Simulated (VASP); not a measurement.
# Ca3SiH (Pm-3m) in VASP: single point with PBE

Aim: the single point of Ca3SiH with PBE.

Program: VASP 6.6.1. These are calculated values, not measurements. Logs are shortened: lines on timing, memory, paths and dates and some standing lists are left out, and cuts for length are marked.

### Step 1. The cell of the first run

The structure is cubic, space group Pm-3m (No. 221). The conventional cell has a = 4.678 Å, b = 4.678 Å, c = 4.678 Å, α = 90.00°, β = 90.00°, γ = 90.00°. H (site symmetry m-3m) has 6 Ca at 2.34 Å within 3.1 Å. Si (site symmetry m-3m) has 12 Ca at 3.31 Å and 8 H at 4.05 Å within 4.4 Å. Ca (site symmetry 4/mmm) has 2 H at 2.34 Å within 3.1 Å.

### Step 2. Single point, PBE

Contents of POSCAR:

```
Ca3SiH
1.0
    4.6779660000      0.0000000000      0.0000000000
    0.0000000000      4.6779660000      0.0000000000
    0.0000000000      0.0000000000      4.6779660000
H Si Ca
1 1 3
Direct
    0.5000000000      0.5000000000      0.5000000000
    0.0000000000      0.0000000000      0.0000000000
    0.0000000000      0.5000000000      0.5000000000
    0.5000000000      0.0000000000      0.5000000000
    0.5000000000      0.5000000000      0.0000000000
```

Contents of INCAR.step1:

```
  PREC = Accurate
  ENCUT = 400
  EDIFF = 1E-6
  ISMEAR = 1
  SIGMA = 0.193
  LREAL = F
  LASPH = T
  NELM = 120
  ALGO = Normal
  ISIF = 2
  LWAVE = F
  LCHARG = T
  GGA = PE
  NBANDS = 26
  GGA_COMPAT = F
  NEDOS = 2001
  LORBIT = 11
```

Contents of KPOINTS.step1:

```
Automatic mesh
0
Gamma
  7 7 7
```

Contents of INCAR.step2:

```
  PREC = Accurate
  ENCUT = 400
  EDIFF = 1E-6
  ISMEAR = -5
  SIGMA = 0.193
  LREAL = F
  LASPH = T
  NELM = 120
  ALGO = Normal
  ISIF = 2
  LWAVE = F
  LCHARG = F
  GGA = PE
  LORBIT = 11
  NBANDS = 26
  NEDOS = 1001
  ICHARG = 11
  GGA_COMPAT = F
```

Contents of KPOINTS.step2:

```
Automatic mesh
0
Gamma
  11 11 11
```

Potentials or basis: VASP PAW PBE potentials, release 64 (H, Si, Ca_sv).

Run with:

```console
$ cat potpaw_PBE.64/H/POTCAR potpaw_PBE.64/Si/POTCAR potpaw_PBE.64/Ca_sv/POTCAR > POTCAR
$ cp INCAR.step1 INCAR
$ cp KPOINTS.step1 KPOINTS
$ mpirun -np 1 vasp_std > vasp.out
$ cp INCAR.step2 INCAR
$ cp KPOINTS.step2 KPOINTS
$ mpirun -np 1 vasp_std > vasp.out
```

OUTCAR:

```text
PREC = Accurate
   ENCUT = 400
   EDIFF = 1E-6
   ISMEAR = -5
   LREAL = F
   LASPH = T
   NELM = 120
   ISIF = 2
   GGA = PE
   LORBIT = 11
   ICHARG = 11

 ion  position               nearest neighbor table
   1  0.500  0.500  0.500-
   2  0.000  0.000  0.000-
   3  0.000  0.500  0.500-
   4  0.500  0.000  0.500-
   5  0.500  0.500  0.000-

  LATTYP: Found a simple cubic cell.
 ALAT       =     4.6779660000

  Lattice vectors:

 A1 = (   4.6779660000,   0.0000000000,   0.0000000000)
 A2 = (   0.0000000000,   4.6779660000,   0.0000000000)
 A3 = (   0.0000000000,   0.0000000000,   4.6779660000)

Analysis of symmetry for initial positions (statically):
=====================================================================
 Subroutine PRICEL returns:
 Original cell was already a primitive cell.

 Routine SETGRP: Setting up the symmetry group for a
 simple cubic supercell.

 Subroutine GETGRP returns: Found 48 space group operations
 (whereof 48 operations were pure point group operations)
 out of a pool of 48 trial point group operations.

The static configuration has the point symmetry O_h .

Analysis of symmetry for dynamics (positions and initial velocities):
=====================================================================
 Subroutine PRICEL returns:
 Original cell was already a primitive cell.

 Routine SETGRP: Setting up the symmetry group for a
 simple cubic supercell.

 Subroutine GETGRP returns: Found 48 space group operations
 (whereof 48 operations were pure point group operations)
 out of a pool of 48 trial point group operations.

The dynamic configuration has the point symmetry O_h .

 Subroutine INISYM returns: Found 48 space group operations
 (whereof 48 operations are pure point group operations),
 and found     1 'primitive' translations

----------------------------------------------------------------------------------------

                                     Primitive cell

  volume of cell :     102.3696

  direct lattice vectors                    reciprocal lattice vectors
     4.677966000  0.000000000  0.000000000     0.213768121  0.000000000  0.000000000
     0.000000000  4.677966000  0.000000000     0.000000000  0.213768121  0.000000000
     0.000000000  0.000000000  4.677966000     0.000000000  0.000000000  0.213768121

  length of vectors
     4.677966000  4.677966000  4.677966000     0.213768121  0.213768121  0.213768121

  position of ions in fractional coordinates (direct lattice)
     0.500000000  0.500000000  0.500000000
     0.000000000  0.000000000  0.000000000
     0.000000000  0.500000000  0.500000000
     0.500000000  0.000000000  0.500000000
     0.500000000  0.500000000  0.000000000

  ion indices of the primitive-cell ions
   primitive index   ion index
                 1           1
                 2           2
                 3           3
                 4           4
                 5           5

----------------------------------------------------------------------------------------

 KPOINTS: Automatic mesh

Automatic generation of k-mesh.
 Grid dimensions read from file:
 generate k-points for:   11   11   11

 Generating k-lattice:

  Cartesian coordinates                     Fractional coordinates (reciprocal lattice)
     0.019433466  0.000000000  0.000000000     0.090909091  0.000000000  0.000000000
     0.000000000  0.019433466  0.000000000     0.000000000  0.090909091  0.000000000
     0.000000000  0.000000000  0.019433466     0.000000000  0.000000000  0.090909091

  Length of vectors
     0.019433466  0.019433466  0.019433466

  Shift w.r.t. Gamma in fractional coordinates (k-lattice)
     0.000000000  0.000000000  0.000000000

 TETIRR: Found    651 inequivalent tetrahedra from     7986

 Subroutine IBZKPT returns following result:
 ===========================================

 Found     56 irreducible k-points:

 Following reciprocal coordinates:
            Coordinates               Weight
  0.000000  0.000000  0.000000      1.000000
  0.090909  0.000000  0.000000      6.000000
  0.181818  0.000000  0.000000      6.000000
  0.272727  0.000000  0.000000      6.000000
  0.363636  0.000000  0.000000      6.000000
  0.454545  0.000000  0.000000      6.000000
[... 16 lines left out ...]
  0.181818  0.090909  0.090909     24.000000
  0.272727  0.090909  0.090909     24.000000
 [... further k-points ...]
   k-points           NKPTS =     56   k-points in BZ     NKDIM =     56   number of bands    NBANDS=     26
   number of dos      NEDOS =   1001   number of ions     NIONS =      5
   total plane-waves  NPLWV =  32768
   dimension x,y,z NGX =    32 NGY =   32 NGZ =   32
   dimension x,y,z NGXF=    64 NGYF=   64 NGZF=   64
   ions per type =               1   1   3
   NGX,Y,Z   is equivalent  to a cutoff of  11.37, 11.37, 11.37 a.u.
   NGXF,Y,Z  is equivalent  to a cutoff of  22.74, 22.74, 22.74 a.u.
 SYSTEM =  unknown system
   PREC   = accura    normal or accurate (medium, high low for compatibility)
   ISTART =      0    job   : 0-new  1-cont  2-samecut
   ICHARG =     11    charge: 1-file 2-atom 10-const
   ISPIN  =      1    spin polarized calculation?
   LNONCOLLINEAR =      F non collinear calculations
   LSORBIT =      F    spin-orbit coupling
   LASPH  =      T    aspherical Exc in radial PAW
   ENCUT  =  400.0 eV  29.40 Ry    5.42 a.u.   7.63  7.63  7.63*2*pi/ulx,y,z
   NELM   =    120;   NELMIN=  2; NELMDL=  0     # of ELM steps
   EDIFF  = 0.1E-05   stopping-criterion for ELM
   LREAL  =      F    real-space projection
   EDIFFG = 0.1E-04   stopping-criterion for IOM
   NSW    =      0    number of steps for IOM
   IBRION =     -1    ionic relax: 0-MD 1-quasi-New 2-CG
   NFREE  =      0    steps in history (QN), initial steepest desc. (CG)
   ISIF   =      2    stress and relaxation
   ISYM   =      2    0-nonsym 1-usesym 2-fastsym
   POTIM  = 0.5000    time-step for ionic-motion
   TEBEG  =    0.0;   TEEND  =   0.0 temperature during run
   PSTRESS=    0.0 pullay stress
   NELECT =      35.0000    total number of electrons
   NUPDOWN=      -1.0000    fix difference up-down
   EMIN   =  10.00;   EMAX   =-10.00  energy-range for DOS
   EFERMI =   0.00;   METHOD = LEGACY
   ISMEAR =    -5;   SIGMA  =   0.19  broadening in eV -4-tet -1-fermi 0-gaus
   EFERMI_NEDOS =   21; number of points for ismear=-14 and -15
   IALGO  =     38    algorithm
   IMIX   =      4    mixing-type and parameters
     AMIX     =   0.40;   BMIX     =  1.00
     AMIX_MAG =   1.60;   BMIX_MAG =  1.00
  volume/ion in A,a.u.               =      20.47       138.16
  Fermi-wavevector in a.u.,A,eV,Ry     =   1.144741  2.163246 17.829499  1.310431
  Thomas-Fermi vector in A             =   2.281432
   LORBIT       =     11    0 simple, 1 ext, 2 COOP (PROOUT), +10 PAW based schemes
   GGA     = PE    functional components
   LHFCALC =     F    Hartree Fock is set to
   AEXX    =    0.0000 exact exchange contribution
   IVDW    =     0    specifies the selected vdW correction
   LEPSILON=     F    determine dielectric tensor
   LRPA    =     F    only Hartree local field effects (RPA)
 non-spin polarized calculation
 Fermi weights with tetrahedron method with Bloechl corrections
  energy-cutoff  :      400.00
  volume of cell :      102.37
 maximum number of plane-waves:      1875
 NGX is ok and might be reduce to    32

 number of electron      35.0000024 magnetization

 Free energy of the ion-electron system (eV)
  ---------------------------------------------------
  ext. energy  EPLUGINS =         0.00000000
  ---------------------------------------------------
  free energy    TOTEN  =       -15.94439906 eV

  energy without entropy =      -15.94439906  energy(sigma->0) =      -15.94439906

 E-fermi :   4.8720     XC(G=0):  -9.4271

 val. band max:        4.8443381476   @ k =   0.4545   0.2727   0.1818
 cond. band min:       4.8906122527   @ k =   0.1818   0.1818   0.0000
 fundamental gap:      0.0462741050
 Fermi energy:         4.8720269286

 k-point     1 :       0.0000    0.0000    0.0000
  band No.  band energies     occupation
      1     -36.8630      2.00000
      2     -36.7436      2.00000
      3     -36.7436      2.00000
      4     -18.1498      2.00000
      5     -18.1498      2.00000
      6     -18.1498      2.00000
[... 18 lines left out ...]
     25       8.1548      0.00000
     26       8.1572      0.00000

 k-point     2 :       0.0909    0.0000    0.0000
  band No.  band energies     occupation
      1     -36.8608      2.00000
      2     -36.7457      2.00000
      3     -36.7436      2.00000
      4     -18.1446      2.00000
      5     -18.1446      2.00000
      6     -18.1427      2.00000
[... 18 lines left out ...]
     25       8.2083      0.00000
     26       8.2099      0.00000

 k-point     3 :       0.1818    0.0000    0.0000
  band No.  band energies     occupation
      1     -36.8546      2.00000
      2     -36.7518      2.00000
      3     -36.7435      2.00000
      4     -18.1300      2.00000
      5     -18.1300      2.00000
      6     -18.1216      2.00000
[... 572 lines left out ...]
 k-point    23 :       0.1818    0.0909    0.0909
  band No.  band energies     occupation
      1     -36.8506      2.00000
      2     -36.7526      2.00000
      3     -36.7466      2.00000
      4     -18.1656      2.00000
      5     -18.1038      2.00000
      6     -18.0823      2.00000
[... 18 lines left out ...]
     25       8.3007      0.00000
     26       8.3478      0.00000

 k-point    24 :       0.2727    0.0909    0.0909
  band No.  band energies     occupation
      1     -36.8414      2.00000
      2     -36.7616      2.00000
      3     -36.7465      2.00000
      4     -18.1582      2.00000
      5     -18.0829      2.00000
      6     -18.0403      2.00000
[... 18 lines left out ...]
     25       8.1802      0.00000
     26       8.2245      0.00000

 [... further k-points ...]

------------------------ aborting loop because EDIFF is reached ----------------------------------------

  FORCE on cell =-STRESS in cart. coord.  units (eV):
  Direction    XX          YY          ZZ          XY          YZ          ZX
  --------------------------------------------------------------------------------------
  -------------------------------------------------------------------------------------
  Total        2.0000037      2.0000037      2.0000037      0.0000000      0.0000000      0.0000000
  in kB       31.3018637     31.3018637     31.3018637      0.0000000      0.0000000      0.0000000
  external PRESSURE =      31.3018637 kB  Pullay stress =       0.0000000 kB

 VOLUME and BASIS-vectors are now :
 -----------------------------------------------------------------------------
  energy-cutoff  :      400.00
  volume of cell :      102.37
      direct lattice vectors                 reciprocal lattice vectors
     4.677966000  0.000000000  0.000000000     0.213768121  0.000000000  0.000000000
     0.000000000  4.677966000  0.000000000     0.000000000  0.213768121  0.000000000
     0.000000000  0.000000000  4.677966000     0.000000000  0.000000000  0.213768121

 POSITION                                       TOTAL-FORCE (eV/Angst)
 -----------------------------------------------------------------------------------
      2.33898      2.33898      2.33898         0.000000      0.000000      0.000000
      0.00000      0.00000      0.00000         0.000000      0.000000      0.000000
      0.00000      2.33898      2.33898         0.000000      0.000000      0.000000
      2.33898      0.00000      2.33898         0.000000      0.000000      0.000000
      2.33898      2.33898      0.00000         0.000000      0.000000      0.000000
 -----------------------------------------------------------------------------------
    total drift:                                0.000000     -0.000000     -0.000000

  FREE ENERGIE OF THE ION-ELECTRON SYSTEM (eV)
  ---------------------------------------------------
  free  energy   TOTEN  =       -15.9443990581 eV

  energy  without entropy=      -15.9443990581  energy(sigma->0) =      -15.94439906

 total charge

# of ion       s       p       d       tot
------------------------------------------
    1        0.553   0.006   0.000   0.559
    2        0.751   0.832   0.000   1.583
    3        2.069   5.843   0.310   8.223
    4        2.069   5.843   0.310   8.223
    5        2.069   5.843   0.310   8.223
--------------------------------------------------
tot          7.512  18.368   0.931  26.811
```

Run time: 90 s. Hardware: 1 thread of Intel Xeon (Emerald Rapids), shared host; peak memory 0.22 GiB.

Results:

```yaml
Valence_electrons_inside_the_program's_atomic_spheres: H 0.56; Si 1.58; Ca 8.22
```

Levels at points of the mesh, in eV from the Fermi level:
```tsv
k point	band 13	band 14	band 15	band 16	band 17	band 18	band 19	band 20	band 21	band 22
(0.00, 0.00, 0.00)	-8.22	-6.63	-0.70	-0.70	-0.70	-0.49	-0.49	0.16	0.16	0.16
```
